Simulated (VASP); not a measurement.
Set up this calculation in VASP 6.6.1, as the native input.

```
Task                   : relaxation of cell and atoms
Functional             : PBE
Dispersion             : D3(BJ)
Potentials or basis    : VASP PAW PBE potentials, release 64 (C)
Cutoff                 : 600 eV
k mesh                 : 9 × 9 × 3
Occupations            : fermi-dirac, width 0.1 eV
Spin                   : no spin polarisation
Dipole correction      : no
Further INCAR settings : ALGO = Normal; EDIFF = 1e-07; IBRION = 2; EDIFFG = -0.01; NSW = 80; ISIF = 3
```

The structure of C lies in POSCAR:

```
C
1.0
    1.2511801895     -2.1671076577      0.0000000000
    1.2511801895      2.1671076577      0.0000000000
    0.0000000000      0.0000000000      6.9585248889
C
4
Direct
    0.0000000000      0.0000000000      0.2500000000
    0.0000000000      0.0000000000      0.7500000000
    0.3333333333      0.6666666667      0.2500000000
    0.6666666667      0.3333333333      0.7500000000
```

These files were run (other wordings do the same):

INCAR

```
PREC = Accurate ; ENCUT = 600
EDIFF = 1E-7 ; ISMEAR = -1
SIGMA = 0.1 ; LREAL = F
LASPH = T ; NELM = 120
ALGO = Normal ; ISIF = 3
LWAVE = F ; LCHARG = F
GGA = PE ; IVDW = 12
IBRION = 2 ; NSW = 80
EDIFFG = -0.01 ; GGA_COMPAT = F
NELMIN = 4
```

KPOINTS

```
Automatic mesh
0
Gamma
  9 9 3
```

Potentials or basis: VASP PAW PBE potentials, release 64 (C).

The run is started by

```console
$ cat potpaw_PBE.64/C/POTCAR > POTCAR
$ mpirun -np 1 vasp_std > vasp.out
```

It gave:

```yaml
Relaxed_volume: 8.75 Å³/atom
Relaxed_cell: a = 2.465 Å, b = 2.465 Å, c = 6.646 Å, α = 90.00°, β = 90.00°, γ = 120.00°
Space_group_after_relaxing_to_0.1_Å: P6_3/mmc (No. 194)
Energy_gained_by_relaxing: 17.4 meV/atom
Ionic_steps: 12
Pressure_after_relaxing: 0.0 GPa
Band_gap_on_the_k_mesh: zero (bands 8 and 9 overlap by 0.03 eV)
Dispersion_energy_per_atom: -0.158 eV
```

It took 92 s on 1 thread of Intel Xeon 8481C, with other jobs on the host, peak memory 0.17 GiB.
